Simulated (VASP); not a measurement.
# YGa15N15 (a cell with a defect) in VASP: single point with LDA

Aim: the single point of YGa15N15 (a cell with a defect) with LDA.

Everything below comes from runs of VASP 6.6.1. Logs are shortened: lines on timing, memory, paths and dates and some standing lists are left out, and cuts for length are marked.

### 1 The cell of the first run

The cell holds a defect, 31 atoms: a = 6.437 Å, b = 6.437 Å, c = 10.487 Å, α = 90.00°, β = 90.00°, γ = 120.00°.

### 2 Single point, LDA, collinear spin

INCAR reads:

```
SYSTEM = YGa15N15
ALGO = Normal
EDIFF = 1E-6
ENCUT = 520
GGA_COMPAT = .False.
ISIF = 2
ISMEAR = -1
ISPIN = 2
LASPH = .True.
LCHARG = .False.
LMAXMIX = 4
LORBIT = 11
LREAL = Auto
LWAVE = .False.
MAGMOM = 0 0 0.06 0 0 0 0 0 0 0 0 0 0 0.06 0 0 0.03 0.06 0 0 0 0.03 0 0 0 0 0 0 0.02 0.06 0.05
NBANDS = 166
NELM = 200
NUPDOWN = 1.0
PREC = Accurate
SIGMA = 0.01
```

KPOINTS reads:

```
Automatic mesh
0
Gamma
  1 1 1
  0.25 0.25 0.25
```

POSCAR reads:

```
YGa15N15
1.0
    6.4372426900      0.0000000000      0.0000000000
   -3.2186213500      5.5748157000      0.0000000000
    0.0000000000      0.0000000000     10.4870679900
Ga N Y
15 15 1
Direct
    0.3339422900      0.1702162600      0.2475315100
    0.1669734300      0.3375543600      0.4951914500
    0.3453960600      0.1699281500      0.7531169400
    0.1689966200      0.3416400000      0.9994110200
    0.3335797500      0.6705664400      0.2487347800
    0.1604309900      0.8418912500      0.4977457800
    0.3321022300      0.6728523400      0.7462773100
    0.1668442600      0.8377433000      1.0000226700
    0.8362056700      0.1682727400      0.2458451200
    0.8361427900      0.1688401100      0.7577894700
    0.6657774200      0.3388239900      1.0006923900
    0.8336958000      0.6702186100      0.2474705900
    0.6664546400      0.8374525500      0.4951534900
    0.8344616700      0.6586114200      0.7528866800
    0.6627177100      0.8350891400      0.9994355300
    0.1694815400      0.3393570200      0.1860350200
    0.3323988600      0.1708679900      0.9403637900
    0.1673003000      0.3378766000      0.6864829100
    0.3301885700      0.6739087600      0.4375862100
    0.1675346100      0.8367757400      0.1869701400
    0.3325840600      0.6718970000      0.9356279800
    0.1651807700      0.8395172200      0.6864941100
    0.8412390000      0.1637140100      0.4311862600
    0.6682682900      0.3362236100      0.1875673700
    0.8336352800      0.1701951900      0.9417554400
    0.3209807900      0.1701182800      0.4314362600
    0.8316568400      0.6810614300      0.4315884600
    0.6648544100      0.8350765200      0.1860253700
    0.8340706300      0.6723159100      0.9402160400
    0.6672569600      0.8379729600      0.6863849900
    0.6702712300      0.3315351000      0.5297098300
```

Potentials or basis: VASP PAW LDA potentials, release 64 (Ga_d, N, Y_sv).

The run is started by

```console
cat potpaw_LDA.64/Ga_d/POTCAR potpaw_LDA.64/N/POTCAR potpaw_LDA.64/Y_sv/POTCAR > POTCAR
mpirun -np 1 vasp_std > vasp.out
```

OUTCAR:

```text
SYSTEM = YGa15N15
   EDIFF = 1E-6
   ENCUT = 520
   ISIF = 2
   ISMEAR = -1
   ISPIN = 2
   LASPH = .True.
   LORBIT = 11
   LREAL = Auto
   NELM = 200
   NUPDOWN = 1.0
   PREC = Accurate

 ion  position               nearest neighbor table
   1  0.334  0.170  0.248-  26 1.93  20 1.96  24 1.97  16 1.97  31 3.50
   2  0.167  0.338  0.495-  26 1.91  23 1.94  19 1.97  18 2.01  31 3.20  31 3.28
   3  0.345  0.170  0.753-  17 1.97  22 1.97  18 2.05  31 2.96
   4  0.169  0.342  0.999-  16 1.96  21 1.96  17 1.96  25 1.97
   5  0.334  0.671  0.249-  16 1.96  28 1.96  20 1.96  19 1.98
   6  0.160  0.842  0.498-  26 1.96  27 1.96  22 1.98  19 1.99  31 3.24  31 3.24
   7  0.332  0.673  0.746-  22 1.96  18 1.97  30 1.97  21 1.99
   8  0.167  0.838  0.000-  29 1.96  17 1.96  20 1.96  21 1.97
   9  0.836  0.168  0.246-  23 1.94  28 1.96  16 1.96  24 1.97  31 3.50
  10  0.836  0.169  0.758-  25 1.93  30 1.99  18 1.99  31 3.01
  11  0.666  0.339  0.001-  24 1.96  17 1.96  29 1.96  25 1.98
  12  0.834  0.670  0.247-  27 1.93  24 1.97  20 1.97  28 1.97  31 3.51
  13  0.666  0.837  0.495-  27 1.91  23 1.94  19 1.97  30 2.01  31 3.19  31 3.29
  14  0.834  0.659  0.753-  29 1.97  22 1.97  30 2.05  31 2.97
  15  0.663  0.835  0.999-  28 1.96  21 1.96  29 1.96  25 1.96
  16  0.169  0.339  0.186-   4 1.96   5 1.96   9 1.96   1 1.97
  17  0.332  0.171  0.940-   8 1.96  11 1.96   4 1.96   3 1.97
  18  0.167  0.338  0.686-   7 1.97  10 1.99   2 2.01   3 2.05
  19  0.330  0.674  0.438-  13 1.97   2 1.97   5 1.98   6 1.99
[... 9 lines left out ...]
  29  0.834  0.672  0.940-   8 1.96  15 1.96  11 1.96  14 1.97
  30  0.667  0.838  0.686-   7 1.97  10 1.99  13 2.01  14 2.05
  31  0.670  0.332  0.530-  23 2.15  26 2.20  27 2.21   3 2.96  14 2.97  10 3.01  13 3.19   2 3.20
                             6 3.24   6 3.24   2 3.28  13 3.29   9 3.50   1 3.50  12 3.51

  LATTYP: Found a hexagonal cell.
 ALAT       =     6.4372426900
 C/A-ratio  =     1.6291242221

  Lattice vectors:

 A1 = (   6.4372426900,   0.0000000000,   0.0000000000)
 A2 = (  -3.2186213500,   5.5748157000,   0.0000000000)
 A3 = (   0.0000000000,   0.0000000000,  10.4870679900)

Analysis of symmetry for initial positions (statically):
=====================================================================
 Subroutine PRICEL returns:
 Original cell was already a primitive cell.

 Routine SETGRP: Setting up the symmetry group for a
 hexagonal supercell.

 Subroutine GETGRP returns: Found  1 space group operations
 (whereof  1 operations were pure point group operations)
 out of a pool of 24 trial point group operations.

The static configuration has the point symmetry C_1 .

Analysis of symmetry for dynamics (positions and initial velocities):
=====================================================================
 Subroutine PRICEL returns:
 Original cell was already a primitive cell.

 Routine SETGRP: Setting up the symmetry group for a
 hexagonal supercell.

 Subroutine GETGRP returns: Found  1 space group operations
 (whereof  1 operations were pure point group operations)
 out of a pool of 24 trial point group operations.

The dynamic configuration has the point symmetry C_1 .

Analysis of structural, dynamic, and magnetic symmetry:
=====================================================================
 Subroutine PRICEL returns:
 Original cell was already a primitive cell.

 Routine SETGRP: Setting up the symmetry group for a
 hexagonal supercell.

 Subroutine GETGRP returns: Found  1 space group operations
 (whereof  1 operations were pure point group operations)
 out of a pool of 24 trial point group operations.

The overall configuration has the point symmetry C_1 .

 Subroutine INISYM returns: Found  1 space group operations
 (whereof  1 operations are pure point group operations),
 and found     1 'primitive' translations

----------------------------------------------------------------------------------------

                                     Primitive cell

  volume of cell :     376.3436

  direct lattice vectors                    reciprocal lattice vectors
     6.437242690  0.000000000  0.000000000     0.155346015  0.089689064  0.000000000
    -3.218621350  5.574815700  0.000000000     0.000000000  0.179378127  0.000000000
     0.000000000  0.000000000 10.487067990     0.000000000  0.000000000  0.095355537
[... 113 lines left out ...]
 SYSTEM =  YGa15N15
   PREC   = accura    normal or accurate (medium, high low for compatibility)
   ISTART =      0    job   : 0-new  1-cont  2-samecut
   ICHARG =      2    charge: 1-file 2-atom 10-const
   ISPIN  =      2    spin polarized calculation?
   LNONCOLLINEAR =      F non collinear calculations
   LSORBIT =      F    spin-orbit coupling
   LASPH  =      T    aspherical Exc in radial PAW
   ENCUT  =  520.0 eV  38.22 Ry    6.18 a.u.  11.97 11.97 19.50*2*pi/ulx,y,z
   NELM   =    200;   NELMIN=  2; NELMDL= -5     # of ELM steps
   EDIFF  = 0.1E-05   stopping-criterion for ELM
   LREAL  =      T    real-space projection
   EDIFFG = 0.1E-04   stopping-criterion for IOM
   NSW    =      0    number of steps for IOM
   IBRION =     -1    ionic relax: 0-MD 1-quasi-New 2-CG
   NFREE  =      0    steps in history (QN), initial steepest desc. (CG)
   ISIF   =      2    stress and relaxation
   ISYM   =      2    0-nonsym 1-usesym 2-fastsym
   POTIM  = 0.5000    time-step for ionic-motion
   TEBEG  =    0.0;   TEEND  =   0.0 temperature during run
   PSTRESS=    0.0 pullay stress
   NELECT =     281.0000    total number of electrons
   NUPDOWN=       1.0000    fix difference up-down
   EMIN   =  10.00;   EMAX   =-10.00  energy-range for DOS
   EFERMI =   0.00;   METHOD = LEGACY
   ISMEAR =    -1;   SIGMA  =   0.01  broadening in eV -4-tet -1-fermi 0-gaus
   EFERMI_NEDOS =   21; number of points for ismear=-14 and -15
   IALGO  =     38    algorithm
   IMIX   =      4    mixing-type and parameters
     AMIX     =   0.40;   BMIX     =  1.00
     AMIX_MAG =   1.60;   BMIX_MAG =  1.00
  volume/ion in A,a.u.               =      12.14        81.93
  Fermi-wavevector in a.u.,A,eV,Ry     =   1.485190  2.806603 30.011599  2.205790
  Thomas-Fermi vector in A             =   2.598633
   LORBIT       =     11    0 simple, 1 ext, 2 COOP (PROOUT), +10 PAW based schemes
   GGA     = CA    functional components
   LHFCALC =     F    Hartree Fock is set to
   AEXX    =    0.0000 exact exchange contribution
   IVDW    =     0    specifies the selected vdW correction
   LEPSILON=     F    determine dielectric tensor
   LRPA    =     F    only Hartree local field effects (RPA)
 spin polarized calculation
  energy-cutoff  :      520.00
  volume of cell :      376.34
 maximum number of plane-waves:     10144
   NGX = 23   NGY = 23   NGZ = 39

 number of electron     281.0000034 magnetization       1.0000034

 Free energy of the ion-electron system (eV)
  ---------------------------------------------------
  ext. energy  EPLUGINS =         0.00000000
  ---------------------------------------------------
  free energy    TOTEN  =      -217.61806046 eV

  energy without entropy =     -217.61806046  energy(sigma->0) =     -217.61806046

 E-fermi :   5.1343     XC(G=0): -11.9121

 val. band max:        6.0747777937   @ k =  -0.2500   0.5000   0.2500
 cond. band min:       6.2184655524   @ k =  -0.2500  -0.2500   0.2500
 fundamental gap:      0.1436877587
 Fermi energy:         6.3566745667

 spin component 1

 k-point     1 :       0.2500    0.2500    0.2500
  band No.  band energies     occupation
      1     -35.4637      1.00000
      2     -16.0118      1.00000
      3     -15.9767      1.00000
      4     -15.7909      1.00000
      5     -10.6173      1.00000
      6     -10.4289      1.00000
[... 919 lines left out ...]
    151      10.0230      0.00000
    152      10.1041      0.00000
 Fermi energy:         5.1343098683

 spin component 2

 k-point     1 :       0.2500    0.2500    0.2500
  band No.  band energies     occupation
      1     -35.4055      1.00000
      2     -15.9551      1.00000
      3     -15.9075      1.00000
      4     -15.7050      1.00000
      5     -10.5998      1.00000
      6     -10.4068      1.00000
[... 919 lines left out ...]
    151      10.0639      0.00000
    152      10.1471      0.00000
 [bands above 152 left out]

------------------------ aborting loop because EDIFF is reached ----------------------------------------

  FORCE on cell =-STRESS in cart. coord.  units (eV):
  Direction    XX          YY          ZZ          XY          YZ          ZX
  --------------------------------------------------------------------------------------
  -------------------------------------------------------------------------------------
  Total      -17.8970656    -18.0767818    -11.8888387     -0.0977373      0.4831475     -0.7092537
  in kB      -76.1917468    -76.9568382    -50.6134029     -0.4160893      2.0568652     -3.0194493
  external PRESSURE =     -67.9206626 kB  Pullay stress =       0.0000000 kB

 VOLUME and BASIS-vectors are now :
 -----------------------------------------------------------------------------
  energy-cutoff  :      520.00
  volume of cell :      376.34
      direct lattice vectors                 reciprocal lattice vectors
     6.437242690  0.000000000  0.000000000     0.155346015  0.089689064  0.000000000
    -3.218621350  5.574815700  0.000000000     0.000000000  0.179378127  0.000000000
     0.000000000  0.000000000 10.487067990     0.000000000  0.000000000  0.095355537

 POSITION                                       TOTAL-FORCE (eV/Angst)
 -----------------------------------------------------------------------------------
      1.60181      0.94892      2.59588        -0.058685      0.007361     -0.027935
     -0.01161      1.88180      5.19311        -0.076879     -0.010463      0.164883
      1.67646      0.94732      7.89799        -0.504300      0.327399      0.226433
     -0.01174      1.90458     10.48089         0.018862     -0.058634      0.002898
     -0.01097      3.73828      2.60850        -0.074576      0.048028     -0.010934
     -1.67700      4.69339      5.21989        -0.038346      0.021186     -0.414776
[... 23 lines left out ...]
      1.59818      4.67154      7.19817         0.071643     -0.068208      0.014836
      3.24761      1.84825      5.55510        -0.447079      0.282324     -0.068527
 -----------------------------------------------------------------------------------
    total drift:                                0.005909     -0.013420      0.000674

  FREE ENERGIE OF THE ION-ELECTRON SYSTEM (eV)
  ---------------------------------------------------
  free  energy   TOTEN  =      -217.6180604553 eV

  energy  without entropy=     -217.6180604553  energy(sigma->0) =     -217.61806046

 total charge

# of ion       s       p       d       f       tot
--------------------------------------------------
    1        0.800   0.886  10.169   0.000  11.855
    2        0.805   0.897  10.171   0.000  11.874
    3        0.870   0.795  10.084   0.000  11.748
    4        0.802   0.884  10.165   0.000  11.851
    5        0.801   0.877  10.162   0.000  11.840
    6        0.803   0.875  10.158   0.000  11.836
[... 23 lines left out ...]
   30        1.234   2.395   0.000   0.000   3.629
   31        2.267   6.533   1.309   0.112  10.222
--------------------------------------------------
tot         32.853  56.256 153.553   0.112 242.773

 magnetization (x)

# of ion       s       p       d       f       tot
--------------------------------------------------
    1        0.000   0.001   0.000   0.000   0.001
    2        0.000   0.000   0.001   0.000   0.001
    3        0.057   0.056   0.007   0.000   0.119
    4        0.000   0.001   0.001   0.000   0.002
    5       -0.000   0.001   0.000   0.000   0.001
    6        0.000   0.000   0.001   0.000   0.001
[... 23 lines left out ...]
   30        0.010   0.028   0.000   0.000   0.038
   31        0.003   0.043   0.115   0.005   0.166
--------------------------------------------------
tot          0.196   0.350   0.141   0.005   0.693
```

It took 48 min on 1 thread of Intel Xeon 8259CL, shared host; peak memory 0.7 GiB.

Results:

| Quantity | Value |
| --- | --- |
| Free energy | -217.6181 eV |
| Pressure | -6.8 GPa |
| Largest force | 0.642 eV/Å |
| Net moment | 1.00 μB per cell |
| Site moments | Ga +0.00, +0.12, -0.00, +0.10 (each value once); N +0.00, +0.01, +0.04, -0.00, +0.05 (each value once); Y +0.17 μB |
| Valence electrons inside the program's atomic spheres | Ga 11.86, 11.87, 11.75, 11.85, 11.84, 11.83, 11.77 (each value once); N 3.67, 3.63, 3.66, 3.72, 3.71 (each value once); Y 10.22 |

Forces in eV/Å, atoms in the order of the input:
```
Ga  -0.059  0.007 -0.028
Ga  -0.077 -0.010  0.165
Ga  -0.504  0.327  0.226
Ga   0.019 -0.059  0.003
Ga  -0.075  0.048 -0.011
Ga  -0.038  0.021 -0.415
Ga   0.298 -0.166  0.018
Ga   0.068 -0.036  0.051
Ga  -0.057  0.035  0.128
Ga   0.121 -0.072 -0.244
Ga   0.104 -0.060  0.050
Ga  -0.028  0.055 -0.010
Ga  -0.008  0.070  0.162
Ga  -0.531  0.276  0.221
Ga   0.059  0.018 -0.004
N    0.001 -0.003  0.004
N    0.015 -0.009 -0.069
N    0.089 -0.054  0.008
N   -0.024  0.002 -0.004
N   -0.005 -0.013 -0.028
N   -0.048  0.023  0.016
N    0.160 -0.096 -0.085
N    0.200 -0.156 -0.313
N   -0.041  0.009 -0.039
N    0.020  0.018  0.083
N    0.202 -0.422  0.112
N    0.506  0.073  0.102
N    0.018 -0.013  0.012
N   -0.008 -0.030 -0.059
N    0.072 -0.068  0.015
Y   -0.447  0.282 -0.069
```

Stress tensor (GPa, compression positive):
```
-7.62 -0.04 -0.30
-0.04 -7.70  0.21
-0.30  0.21 -5.06
```

Caveat: the k points lie up to 0.56 Å⁻¹ apart; the total moment is fixed, so each spin has its own Fermi level and the state may be an excited one.
